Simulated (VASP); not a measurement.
# NbSN (P4/nmm) in VASP: a series of runs

The runs below take NbSN through single point, with PBE.

Program: VASP 6.6.1. These are calculated values, not measurements. Logs are shortened: lines on timing, memory, paths and dates and some standing lists are left out, and cuts for length are marked.

## Step 1: The cell of the first run

It takes space group P4/nmm (No. 129, tetragonal). The conventional cell has a = 3.498 Å, b = 3.498 Å, c = 5.981 Å, α = 90.00°, β = 90.00°, γ = 90.00°. Nb (site symmetry 4mm) has 4 N at 2.08 Å and 5 S at 2.57 to 2.73 Å within 2.8 Å. Within 3.5 Å of S (site symmetry 4mm) lie 6 Nb at 2.57 to 3.41 Å and 8 S at 2.84 to 3.50 Å and 4 N at 2.88 Å. Within 2.9 Å of N (site symmetry -4m2) lie 4 Nb at 2.08 Å and 4 N at 2.47 Å and 4 S at 2.88 Å.

## Step 2: Single point, PBE (12.20 Å³/atom)

Contents of INCAR:

```
PREC     = Accurate       # precision mode
ENCUT    = 520            # plane-wave cutoff, eV
EDIFF    = 1E-7           # SCF threshold, eV
ISMEAR   = 0              # smearing method
SIGMA    = 0.1            # smearing width, eV
LREAL    = False          # projectors in reciprocal space
LASPH    = True           # aspherical terms in the spheres
NELM     = 60             # most SCF steps
ALGO     = Normal         # electronic algorithm
ISIF     = 2              # what is computed and relaxed
LWAVE    = False          # write WAVECAR
LCHARG   = True           # write CHGCAR
GGA      = PE             # functional
LELF     = True           # ELF
LVHAR    = True         
NBANDS   = 33             # bands
```

Contents of KPOINTS:

```
regular mesh
0
Gamma
  10 10 6
```

Contents of POSCAR:

```
NbSN
1.0
    3.4979913471      0.0000000000      0.0000000000
    0.0000000000      3.4979913471      0.0000000000
    0.0000000000      0.0000000000      5.9810599295
Nb S N
2 2 2
Direct
    0.5000000000      0.0000000000      0.1879696307
    0.0000000000      0.5000000000      0.8120303693
    0.5000000000      0.0000000000      0.6170988480
    0.0000000000      0.5000000000      0.3829011520
    0.5000000000      0.5000000000      0.0000000000
    0.0000000000      0.0000000000      0.0000000000
```

Potentials or basis: VASP PAW PBE potentials, release 64 (Nb_sv, S, N).

Launch:

```console
cat potpaw_PBE.64/Nb_sv/POTCAR potpaw_PBE.64/S/POTCAR potpaw_PBE.64/N/POTCAR > POTCAR
mpirun -np 1 vasp_std > vasp.out
```

OUTCAR:

```text
PREC = Accurate
   ENCUT = 520
   EDIFF = 1E-7
   ISMEAR = 0
   LREAL = False
   LASPH = True
   NELM = 60
   ISIF = 2
   GGA = PE

 ion  position               nearest neighbor table
   1  0.500  0.000  0.188-   5 2.08   6 2.08   5 2.08   6 2.08   3 2.57   4 2.73   4 2.73   4 2.73
                             4 2.73
   2  0.000  0.500  0.812-   5 2.08   6 2.08   6 2.08   5 2.08   4 2.57   3 2.73   3 2.73   3 2.73
                             3 2.73
   3  0.500  0.000  0.617-   1 2.57   2 2.73   2 2.73   2 2.73   2 2.73
   4  0.000  0.500  0.383-   2 2.57   1 2.73   1 2.73   1 2.73   1 2.73
   5  0.500  0.500  0.000-   1 2.08   2 2.08   1 2.08   2 2.08
   6  0.000  0.000  0.000-   1 2.08   2 2.08   2 2.08   1 2.08

  LATTYP: Found a simple tetragonal cell.
 ALAT       =     3.4979913471
 C/A-ratio  =     1.7098555531

  Lattice vectors:

 A1 = (   3.4979913471,   0.0000000000,   0.0000000000)
 A2 = (   0.0000000000,   3.4979913471,   0.0000000000)
 A3 = (   0.0000000000,   0.0000000000,   5.9810599295)

Analysis of symmetry for initial positions (statically):
=====================================================================
 Subroutine PRICEL returns:
 Original cell was already a primitive cell.

 Routine SETGRP: Setting up the symmetry group for a
 simple tetragonal supercell.

 Subroutine GETGRP returns: Found 16 space group operations
 (whereof  8 operations were pure point group operations)
 out of a pool of 16 trial point group operations.

The static configuration has the point symmetry D_2d.
 The point group associated with its full space group is D_4h.

Analysis of symmetry for dynamics (positions and initial velocities):
=====================================================================
 Subroutine PRICEL returns:
 Original cell was already a primitive cell.

 Routine SETGRP: Setting up the symmetry group for a
 simple tetragonal supercell.

 Subroutine GETGRP returns: Found 16 space group operations
 (whereof  8 operations were pure point group operations)
 out of a pool of 16 trial point group operations.

The dynamic configuration has the point symmetry D_2d.
 The point group associated with its full space group is D_4h.

 Subroutine INISYM returns: Found 16 space group operations
 (whereof  8 operations are pure point group operations),
 and found     1 'primitive' translations

----------------------------------------------------------------------------------------

                                     Primitive cell

  volume of cell :      73.1839

  direct lattice vectors                    reciprocal lattice vectors
     3.497991347  0.000000000  0.000000000     0.285878352  0.000000000  0.000000000
     0.000000000  3.497991347  0.000000000     0.000000000  0.285878352  0.000000000
     0.000000000  0.000000000  5.981059929     0.000000000  0.000000000  0.167194446

  length of vectors
     3.497991347  3.497991347  5.981059929     0.285878352  0.285878352  0.167194446

  position of ions in fractional coordinates (direct lattice)
     0.500000000  0.000000000  0.187969631
     0.000000000  0.500000000  0.812030369
     0.500000000  0.000000000  0.617098848
     0.000000000  0.500000000  0.382901152
     0.500000000  0.500000000  0.000000000
     0.000000000  0.000000000  0.000000000

  ion indices of the primitive-cell ions
   primitive index   ion index
                 1           1
                 2           2
                 3           3
                 4           4
                 5           5
                 6           6

----------------------------------------------------------------------------------------

 KPOINTS: regular mesh

Automatic generation of k-mesh.
 Grid dimensions read from file:
 generate k-points for:   10   10    6

 Generating k-lattice:

  Cartesian coordinates                     Fractional coordinates (reciprocal lattice)
     0.028587835  0.000000000  0.000000000     0.100000000  0.000000000  0.000000000
     0.000000000  0.028587835  0.000000000     0.000000000  0.100000000  0.000000000
     0.000000000  0.000000000  0.027865741     0.000000000  0.000000000  0.166666667

  Length of vectors
     0.028587835  0.028587835  0.027865741

  Shift w.r.t. Gamma in fractional coordinates (k-lattice)
     0.000000000  0.000000000  0.000000000

 Subroutine IBZKPT returns following result:
 ===========================================

 Found     84 irreducible k-points:

 Following reciprocal coordinates:
            Coordinates               Weight
  0.000000  0.000000  0.000000      1.000000
  0.100000  0.000000  0.000000      4.000000
  0.200000  0.000000  0.000000      4.000000
  0.300000  0.000000  0.000000      4.000000
  0.400000  0.000000  0.000000      4.000000
  0.500000  0.000000  0.000000      2.000000
[... 16 lines left out ...]
  0.100000  0.000000  0.166667      8.000000
  0.200000  0.000000  0.166667      8.000000
 [... further k-points ...]
   k-points           NKPTS =     84   k-points in BZ     NKDIM =     84   number of bands    NBANDS=     33
   number of dos      NEDOS =    301   number of ions     NIONS =      6
   total plane-waves  NPLWV =  37632
   dimension x,y,z NGX =    28 NGY =   28 NGZ =   48
   dimension x,y,z NGXF=    56 NGYF=   56 NGZF=   96
   ions per type =               2   2   2
   NGX,Y,Z   is equivalent  to a cutoff of  13.31, 13.31, 13.34 a.u.
   NGXF,Y,Z  is equivalent  to a cutoff of  26.61, 26.61, 26.68 a.u.
 SYSTEM =  unknown system
   PREC   = accura    normal or accurate (medium, high low for compatibility)
   ISTART =      0    job   : 0-new  1-cont  2-samecut
   ICHARG =      2    charge: 1-file 2-atom 10-const
   ISPIN  =      1    spin polarized calculation?
   LNONCOLLINEAR =      F non collinear calculations
   LSORBIT =      F    spin-orbit coupling
   LASPH  =      T    aspherical Exc in radial PAW
   ENCUT  =  520.0 eV  38.22 Ry    6.18 a.u.   6.50  6.50 11.12*2*pi/ulx,y,z
   NELM   =     60;   NELMIN=  2; NELMDL= -5     # of ELM steps
   EDIFF  = 0.1E-06   stopping-criterion for ELM
   LREAL  =      F    real-space projection
   EDIFFG = 0.1E-05   stopping-criterion for IOM
   NSW    =      0    number of steps for IOM
   IBRION =     -1    ionic relax: 0-MD 1-quasi-New 2-CG
   NFREE  =      0    steps in history (QN), initial steepest desc. (CG)
   ISIF   =      2    stress and relaxation
   ISYM   =      2    0-nonsym 1-usesym 2-fastsym
   POTIM  = 0.5000    time-step for ionic-motion
   TEBEG  =    0.0;   TEEND  =   0.0 temperature during run
   PSTRESS=    0.0 pullay stress
   NELECT =      48.0000    total number of electrons
   NUPDOWN=      -1.0000    fix difference up-down
   EMIN   =  10.00;   EMAX   =-10.00  energy-range for DOS
   EFERMI =   0.00;   METHOD = LEGACY
   ISMEAR =     0;   SIGMA  =   0.10  broadening in eV -4-tet -1-fermi 0-gaus
   EFERMI_NEDOS =   21; number of points for ismear=-14 and -15
   IALGO  =     38    algorithm
   IMIX   =      4    mixing-type and parameters
     AMIX     =   0.40;   BMIX     =  1.00
     AMIX_MAG =   1.60;   BMIX_MAG =  1.00
  volume/ion in A,a.u.               =      12.20        82.31
  Fermi-wavevector in a.u.,A,eV,Ry     =   1.422383  2.687915 27.526964  2.023175
  Thomas-Fermi vector in A             =   2.543093
   LORBIT       =      0    0 simple, 1 ext, 2 COOP (PROOUT), +10 PAW based schemes
   GGA     = PE    functional components
   LHFCALC =     F    Hartree Fock is set to
   AEXX    =    0.0000 exact exchange contribution
   IVDW    =     0    specifies the selected vdW correction
   LEPSILON=     F    determine dielectric tensor
   LRPA    =     F    only Hartree local field effects (RPA)
 non-spin polarized calculation
 Gauss-broadening in eV      SIGMA  =   0.10
  energy-cutoff  :      520.00
  volume of cell :       73.18
 maximum number of plane-waves:      1994
 NGX is ok and might be reduce to    28

 number of electron      48.0000010 magnetization

 Free energy of the ion-electron system (eV)
  ---------------------------------------------------
  ext. energy  EPLUGINS =         0.00000000
  ---------------------------------------------------
  free energy    TOTEN  =       -49.84619409 eV

  energy without entropy =      -49.84301246  energy(sigma->0) =      -49.84460327

 E-fermi :  11.0659     XC(G=0): -12.4110

 val. band max:       11.0060017963   @ k =   0.3000   0.0000   0.5000
 cond. band min:      11.0726783167   @ k =   0.0000   0.0000   0.1667
 fundamental gap:      0.0666765204
 Fermi energy:        11.0658540282

 k-point     1 :       0.0000    0.0000    0.0000
  band No.  band energies     occupation
      1     -45.0252      2.00000
      2     -44.9824      2.00000
      3     -21.2948      2.00000
      4     -21.0905      2.00000
      5     -21.0905      2.00000
      6     -20.9649      2.00000
[... 25 lines left out ...]
     32      16.8307      0.00000
     33      17.1721      0.00000

 k-point     2 :       0.1000    0.0000    0.0000
  band No.  band energies     occupation
      1     -45.0231      2.00000
      2     -44.9824      2.00000
      3     -21.2921      2.00000
      4     -21.1161      2.00000
      5     -21.0858      2.00000
      6     -20.9779      2.00000
[... 25 lines left out ...]
     32      16.8289      0.00000
     33      16.9560      0.00000
[... 754 lines left out ...]
     32      16.2382      0.00000
     33      16.7711      0.00000

 k-point    24 :       0.2000    0.0000    0.1667
  band No.  band energies     occupation
      1     -45.0172      2.00000
      2     -44.9828      2.00000
      3     -21.2871      2.00000
      4     -21.1780      2.00000
      5     -21.0721      2.00000
      6     -21.0140      2.00000
[... 25 lines left out ...]
     32      15.7939      0.00000
     33      16.5554      0.00000

 [... further k-points ...]

------------------------ aborting loop because EDIFF is reached ----------------------------------------

  FORCE on cell =-STRESS in cart. coord.  units (eV):
  Direction    XX          YY          ZZ          XY          YZ          ZX
  --------------------------------------------------------------------------------------
  -------------------------------------------------------------------------------------
  Total        5.9896191      5.9896191      5.9496174      0.0000000     -0.0000000      0.0000000
  in kB      131.1276184    131.1276184    130.2518813      0.0000000     -0.0000000      0.0000000
  external PRESSURE =     130.8357060 kB  Pullay stress =       0.0000000 kB

 VOLUME and BASIS-vectors are now :
 -----------------------------------------------------------------------------
  energy-cutoff  :      520.00
  volume of cell :       73.18
      direct lattice vectors                 reciprocal lattice vectors
     3.497991347  0.000000000  0.000000000     0.285878352  0.000000000  0.000000000
     0.000000000  3.497991347  0.000000000     0.000000000  0.285878352  0.000000000
     0.000000000  0.000000000  5.981059929     0.000000000  0.000000000  0.167194446

 POSITION                                       TOTAL-FORCE (eV/Angst)
 -----------------------------------------------------------------------------------
      1.74900      0.00000      1.12426        -0.000000      0.000000     -0.006159
      0.00000      1.74900      4.85680         0.000000      0.000000      0.006159
      1.74900      0.00000      3.69091         0.000000      0.000000     -0.007494
      0.00000      1.74900      2.29015         0.000000     -0.000000      0.007494
      1.74900      1.74900      0.00000        -0.000000      0.000000      0.000000
      0.00000      0.00000      0.00000         0.000000     -0.000000      0.000000
 -----------------------------------------------------------------------------------
    total drift:                                0.000000      0.000000     -0.000000

  FREE ENERGIE OF THE ION-ELECTRON SYSTEM (eV)
  ---------------------------------------------------
  free  energy   TOTEN  =       -49.8461940904 eV

  energy  without entropy=      -49.8430124553  energy(sigma->0) =      -49.84460327
```

It took 2.1 min on 1 thread of AMD EPYC 9R45 (Zen 5), shared host; peak memory 0.28 GiB.

What came out:

```yaml
Free_energy: -49.8462 eV
Pressure: 13.1 GPa
Largest_force: 0.007 eV/Å
Band_gap_on_the_k_mesh: zero (bands 24 and 25 overlap by 0.27 eV)
```

Forces on the atoms (eV/Å):
```
Nb   0.000  0.000 -0.006
Nb   0.000  0.000  0.006
S    0.000  0.000 -0.007
S    0.000  0.000  0.007
N    0.000  0.000  0.000
N    0.000  0.000  0.000
```

Levels at points of the mesh, in eV from the Fermi level:
| k point | band 22 | band 23 | band 24 | band 25 | band 26 | band 27 |
| --- | --- | --- | --- | --- | --- | --- |
| (0.00, 0.00, 0.00) | -2.59 | -0.20 | 0.15 | 0.15 | 0.68 | 0.91 |
| (0.50, 0.00, 0.00) | -3.08 | -1.52 | -1.52 | 1.21 | 1.21 | 1.74 |
| (0.50, 0.50, 0.00) | -2.42 | -2.14 | -2.14 | 1.37 | 1.37 | 3.30 |
| (0.00, 0.00, 0.50) | -1.19 | -0.94 | -0.94 | -0.09 | 0.75 | 0.91 |
| (0.50, 0.00, 0.50) | -2.39 | -1.36 | -1.36 | 0.92 | 0.92 | 1.59 |
| (0.50, 0.50, 0.50) | -2.52 | -2.14 | -2.14 | 1.87 | 1.87 | 2.79 |

Caveat: the cell stands under pressure.

## Step 3: Single point, PBE (12.59 Å³/atom)

This run uses another cell than the first one, of 12.59 Å³/atom.

Contents of INCAR:

```
SYSTEM = NbSN
PREC     = Accurate       ! precision mode
ENCUT    = 520            ! plane-wave cutoff, eV
EDIFF    = 1E-6           ! SCF threshold, eV
ISMEAR   = 0              ! smearing method
SIGMA    = 0.1            ! smearing width, eV
LREAL    = .FALSE.        ! projectors in reciprocal space
LASPH    = .TRUE.         ! aspherical terms in the spheres
NELM     = 100            ! most SCF steps
ALGO     = Normal         ! electronic algorithm
ISIF     = 2              ! what is computed and relaxed
LWAVE    = .FALSE.        ! write WAVECAR
LCHARG   = .FALSE.        ! write CHGCAR
GGA      = PE             ! functional
NBANDS   = 33             ! bands
```

Contents of KPOINTS:

```
regular mesh
0
G
  10 10 6
  0 0 0
```

Contents of POSCAR:

```
NbSN
1.0
    3.5369299863      0.0000000000      0.0000000000
    0.0000000000      3.5369299863      0.0000000000
    0.0000000000      0.0000000000      6.0367969764
Nb S N
2 2 2
Direct
    0.5000000000      0.0000000000      0.1860527101
    0.0000000000      0.5000000000      0.8139472899
    0.5000000000      0.0000000000      0.6167552965
    0.0000000000      0.5000000000      0.3832447035
    0.5000000000      0.5000000000      0.0000000000
    0.0000000000      0.0000000000      0.0000000000
```

Potentials or basis: VASP PAW PBE potentials, release 64 (Nb_sv, S, N).

Launch:

```console
cat potpaw_PBE.64/Nb_sv/POTCAR potpaw_PBE.64/S/POTCAR potpaw_PBE.64/N/POTCAR > POTCAR
mpirun -np 1 vasp_std > vasp.out
```

Run time: 2 min. Hardware: 1 thread of AMD EPYC 9R45 (Zen 5), shared host; peak memory 0.28 GiB.

The run converged. Its results:

```
Free energy            : -49.9847 eV
Pressure               : 5.8 GPa
Largest force          : 0.007 eV/Å
Band gap on the k mesh : zero (bands 24 and 25 overlap by 0.26 eV)
```

Forces on the atoms (eV/Å):
```
Nb   0.000  0.000 -0.004
Nb   0.000  0.000  0.004
S    0.000  0.000 -0.007
S    0.000  0.000  0.007
N    0.000  0.000  0.000
N    0.000  0.000  0.000
```

Stress tensor (GPa, compression positive):
```
5.86 0.00 0.00
0.00 5.86 0.00
0.00 0.00 5.76
```

Levels at points of the mesh, in eV from the Fermi level:
```
           k point  band 21  band 22  band 23  band 24  band 25  band 26  band 27  band 28
(0.00, 0.00, 0.00)    -2.74    -2.54    -0.20     0.13     0.13     0.83     0.89     1.78
(0.50, 0.00, 0.00)    -3.03    -3.03    -1.47    -1.47     1.12     1.12     1.71     1.71
(0.50, 0.50, 0.00)    -2.28    -2.28    -2.18    -2.18     1.25     1.25     3.14     3.14
(0.00, 0.00, 0.50)    -1.23    -1.23    -0.88    -0.88    -0.11     0.75     0.87     1.75
(0.50, 0.00, 0.50)    -2.28    -2.28    -1.29    -1.29     0.93     0.93     1.51     1.51
(0.50, 0.50, 0.50)    -2.48    -2.48    -2.18    -2.18     1.79     1.79     2.63     2.63
```

Caveat: the cell stands under pressure.

## Step 4: Single point, PBE

This run uses another cell than the first one, of 12.98 Å³/atom.

Contents of INCAR:

```
SYSTEM = NbSN
  ALGO = Normal
  EDIFF = 1E-6
  ENCUT = 520
  GGA = PE
  ISIF = 2
  ISMEAR = 0
  LASPH = .TRUE.
  LCHARG = .TRUE.
  LELF = .TRUE.
  LREAL = .FALSE.
  LVHAR = .TRUE.
  LWAVE = .FALSE.
  NBANDS = 33
  NELM = 80
  PREC = Accurate
  SIGMA = 0.1
```

Contents of KPOINTS:

```
k-points
0
G
  10 10 6
  0 0 0
```

Contents of POSCAR:

```
NbSN
1.0
    3.5748937925      0.0000000000      0.0000000000
    0.0000000000      3.5748937925      0.0000000000
    0.0000000000      0.0000000000      6.0920221621
Nb S N
2 2 2
Direct
    0.5000000000      0.0000000000      0.1841252355
    0.0000000000      0.5000000000      0.8158747645
    0.5000000000      0.0000000000      0.6164385782
    0.0000000000      0.5000000000      0.3835614218
    0.5000000000      0.5000000000      0.0000000000
    0.0000000000      0.0000000000      0.0000000000
```

Launch:

```console
cat potpaw_PBE.64/Nb_sv/POTCAR potpaw_PBE.64/S/POTCAR potpaw_PBE.64/N/POTCAR > POTCAR
mpirun -np 1 vasp_std > vasp.out
```

Wall time 2.1 min (1 thread of AMD EPYC 9R45 (Zen 5), shared host); peak memory 0.27 GiB.

It converged, with:

```
Free energy            : -50.0253 eV
Pressure               : -0.4 GPa
Largest force          : 0.008 eV/Å
Band gap on the k mesh : zero (bands 24 and 25 overlap by 0.26 eV)
```

Forces in eV/Å, atoms in the order of the input:
```
Nb   0.000  0.000 -0.008
Nb   0.000  0.000  0.008
S    0.000  0.000 -0.005
S    0.000  0.000  0.005
N    0.000  0.000  0.000
N    0.000  0.000  0.000
```

Levels at points of the mesh, in eV from the Fermi level:
| k point | band 22 | band 23 | band 24 | band 25 | band 26 | band 27 |
| --- | --- | --- | --- | --- | --- | --- |
| (0.00, 0.00, 0.00) | -2.48 | -0.20 | 0.12 | 0.12 | 0.88 | 0.96 |
| (0.50, 0.00, 0.00) | -2.88 | -1.43 | -1.43 | 1.04 | 1.04 | 1.67 |
| (0.50, 0.50, 0.00) | -2.22 | -2.16 | -2.16 | 1.14 | 1.14 | 3.00 |
| (0.00, 0.00, 0.50) | -1.26 | -0.82 | -0.82 | -0.12 | 0.76 | 0.84 |
| (0.50, 0.00, 0.50) | -2.18 | -1.22 | -1.22 | 0.94 | 0.94 | 1.43 |
| (0.50, 0.50, 0.50) | -2.45 | -2.22 | -2.22 | 1.71 | 1.71 | 2.48 |

(Continued in part 2 of 2.)

The gap in the log of VASP goes by the Fermi energy; the results here count the filled bands.